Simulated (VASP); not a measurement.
# CdGa2O2 in VASP: a series of runs, part 2 of 2

VASP 6.6.1.

**3. Single point, PBE**

This run uses another cell than the first one, of 14.16 Å³/atom.

INCAR

```
SYSTEM = CdGa2O2
  PREC = Accurate
  ENCUT = 600
  EDIFF = 1E-6
  ISMEAR = 0
  SIGMA = 0.15
  LREAL = .FALSE.
  LASPH = .TRUE.
  NELM = 120
  ALGO = Normal
  ISIF = 2
  LWAVE = .FALSE.
  LCHARG = .FALSE.
  GGA = PE
  NBANDS = 33
  GGA_COMPAT = .FALSE.
```

KPOINTS

```
Automatic mesh
0
G
  5 5 5
  0 0 0
```

POSCAR

```
CdGa2O2
1.0
   -1.5324222176      1.5324222176      7.5391516152
    1.5324222176     -1.5324222176      7.5391516152
    1.5324222176      1.5324222176     -7.5391516152
Cd Ga O
1 2 2
Direct
    0.0000000000      0.0000000000      0.0000000000
    0.6682694284      0.6682694284      0.0000000000
    0.3317305716      0.3317305716      0.0000000000
    0.1969213389      0.1969213389      0.0000000000
    0.8030786611      0.8030786611      0.0000000000
```

Potentials or basis: VASP PAW PBE potentials, release 64 (Cd, Ga_d, O).

On the command line:

```sh
$ cat potpaw_PBE.64/Cd/POTCAR potpaw_PBE.64/Ga_d/POTCAR potpaw_PBE.64/O/POTCAR > POTCAR
$ mpirun -np 1 vasp_std > vasp.out
```

OUTCAR:

```text
SYSTEM = CdGa2O2
   PREC = Accurate
   ENCUT = 600
   EDIFF = 1E-6
   ISMEAR = 0
   LREAL = .FALSE.
   LASPH = .TRUE.
   NELM = 120
   ISIF = 2
   GGA = PE

 ion  position               nearest neighbor table
   1  0.000  0.000  0.000-   2 3.34   2 3.34   2 3.34   3 3.34   2 3.34   3 3.34   3 3.34   3 3.34

   2  0.668  0.668  0.000-   5 2.03   4 2.21   4 2.21   4 2.21   4 2.21   1 3.34   1 3.34   1 3.34
                             1 3.34
   3  0.332  0.332  0.000-   4 2.03   5 2.21   5 2.21   5 2.21   5 2.21   1 3.34   1 3.34   1 3.34
                             1 3.34
   4  0.197  0.197  0.000-   3 2.03   2 2.21   2 2.21   2 2.21   2 2.21
   5  0.803  0.803  0.000-   2 2.03   3 2.21   3 2.21   3 2.21   3 2.21

  LATTYP: Found a body centered tetragonal cell.
 ALAT       =     3.0648444352
 C/A-ratio  =     4.9197613612

  Lattice vectors:

 A1 = (  -1.5324222176,   1.5324222176,   7.5391516152)
 A2 = (   1.5324222176,  -1.5324222176,   7.5391516152)
 A3 = (   1.5324222176,   1.5324222176,  -7.5391516152)

Analysis of symmetry for initial positions (statically):
[... 175 lines left out ...]
 cond. band min:       4.9877993555   @ k =  -0.4000   0.2000   0.0000
 fundamental gap:      0.1698606434
 Fermi energy:         4.9287968142

 k-point     1 :       0.0000    0.0000    0.0000
  band No.  band energies     occupation
      1     -15.6105      2.00000
      2     -14.1113      2.00000
      3     -10.1594      2.00000
      4     -10.1249      2.00000
      5     -10.0757      2.00000
      6      -9.9618      2.00000
[... 637 lines left out ...]
     32      14.9903      0.00000
     33      15.0476      0.00000

------------------------ aborting loop because EDIFF is reached ----------------------------------------

  FORCE on cell =-STRESS in cart. coord.  units (eV):
  Direction    XX          YY          ZZ          XY          YZ          ZX
  --------------------------------------------------------------------------------------
  -------------------------------------------------------------------------------------
  Total        0.0999480      0.0999480      0.2610271      0.0000000      0.0000000      0.0000000
  in kB        2.2612327      2.2612327      5.9055023      0.0000000      0.0000000      0.0000000
  external PRESSURE =       3.4759893 kB  Pullay stress =       0.0000000 kB

 VOLUME and BASIS-vectors are now :
 -----------------------------------------------------------------------------
  energy-cutoff  :      600.00
  volume of cell :       70.82
      direct lattice vectors                 reciprocal lattice vectors
    -1.532422218  1.532422218  7.539151615     0.000000000  0.326280835  0.066320460
     1.532422218 -1.532422218  7.539151615     0.326280835  0.000000000  0.066320460
     1.532422218  1.532422218 -7.539151615     0.326280835  0.326280835  0.000000000

 POSITION                                       TOTAL-FORCE (eV/Angst)
 -----------------------------------------------------------------------------------
      0.00000      0.00000      0.00000        -0.000000     -0.000000     -0.000000
      0.00000      0.00000     10.07637         0.000000      0.000000     -0.070822
      0.00000      0.00000      5.00193         0.000000      0.000000      0.070822
      0.00000      0.00000      2.96924        -0.000000     -0.000000     -0.026650
      0.00000      0.00000     12.10906        -0.000000     -0.000000      0.026650
 -----------------------------------------------------------------------------------
    total drift:                                0.000000     -0.000000      0.000000

  FREE ENERGIE OF THE ION-ELECTRON SYSTEM (eV)
  ---------------------------------------------------
  free  energy   TOTEN  =       -20.1481624861 eV

  energy  without entropy=      -20.1195085893  energy(sigma->0) =      -20.13383554
```

OSZICAR:

```text
N       E                     dE             d eps       ncg     rms          rms(c)
DAV:   1     0.537084080582E+03    0.53708E+03   -0.27090E+04  1285   0.279E+03
DAV:   2     0.565272094123E+02   -0.48056E+03   -0.45005E+03  1228   0.653E+02
DAV:   3    -0.205461612759E+02   -0.77073E+02   -0.74891E+02  1391   0.189E+02
DAV:   4    -0.242779725864E+02   -0.37318E+01   -0.37080E+01  1429   0.451E+01
DAV:   5    -0.243542714482E+02   -0.76299E-01   -0.76224E-01  1464   0.614E+00    0.114E+01
DAV:   6    -0.202720258007E+02    0.40822E+01   -0.15404E+01  1971   0.456E+01    0.613E+00
DAV:   7    -0.201934955880E+02    0.78530E-01   -0.24856E+00  1455   0.100E+01    0.296E+00
DAV:   8    -0.201583144932E+02    0.35181E-01   -0.32644E-01  1414   0.343E+00    0.120E+00
DAV:   9    -0.201503490754E+02    0.79654E-02   -0.25888E-02  1729   0.193E+00    0.347E-01
DAV:  10    -0.201484211335E+02    0.19279E-02   -0.66899E-03  1408   0.522E-01    0.155E-01
DAV:  11    -0.201481635000E+02    0.25763E-03   -0.25730E-03  1410   0.293E-01    0.628E-02
DAV:  12    -0.201481846275E+02   -0.21127E-04   -0.43744E-04  1450   0.152E-01    0.479E-02
DAV:  13    -0.201481615750E+02    0.23052E-04   -0.67354E-05  1542   0.615E-02    0.742E-03
DAV:  14    -0.201481624438E+02   -0.86879E-06   -0.10011E-05  1336   0.178E-02    0.208E-03
DAV:  15    -0.201481624861E+02   -0.42302E-07   -0.21097E-07   836   0.360E-03
   1 F= -.20148162E+02 E0= -.20133836E+02  d E =-.286539E-01
```

stdout:

```text
POSCAR found type information on POSCAR CdGaO
 POSCAR found :  3 types and       5 ions
 scaLAPACK will be used
 LDA part: xc-table for (Slater+PW92), standard interpolation
 POSCAR, INCAR and KPOINTS ok, starting setup
 FFT: planning ... GRIDC
 FFT: planning ... GRID_SOFT
 FFT: planning ... GRID
 WAVECAR not read
 entering main loop
```

It took 3.5 min on 1 thread of Intel Xeon 8481C, shared host; peak memory 0.55 GiB.

What came out:

* Free energy: -20.1482 eV
* Pressure: 0.3 GPa
* Largest force: 0.071 eV/Å
* Band gap on the k mesh: zero (bands 25 and 26 overlap by 1.12 eV)

Forces on the atoms (eV/Å):
```
Cd   0.000  0.000  0.000
Ga   0.000  0.000 -0.071
Ga   0.000  0.000  0.071
O    0.000  0.000 -0.027
O    0.000  0.000  0.027
```

Levels at points of the mesh, in eV from the Fermi level:
| k point | band 22 | band 23 | band 24 | band 25 | band 26 | band 27 | band 28 | band 29 |
| --- | --- | --- | --- | --- | --- | --- | --- | --- |
| (0.00, 0.00, 0.00) | -4.68 | -3.33 | -3.33 | -1.27 | -1.06 | 2.65 | 7.34 | 8.12 |

Caveat: the k points lie up to 0.42 Å⁻¹ apart, too coarse for converged energies and pressures of a metal.

The gap in the log of VASP goes by the Fermi energy; the results here count the filled bands.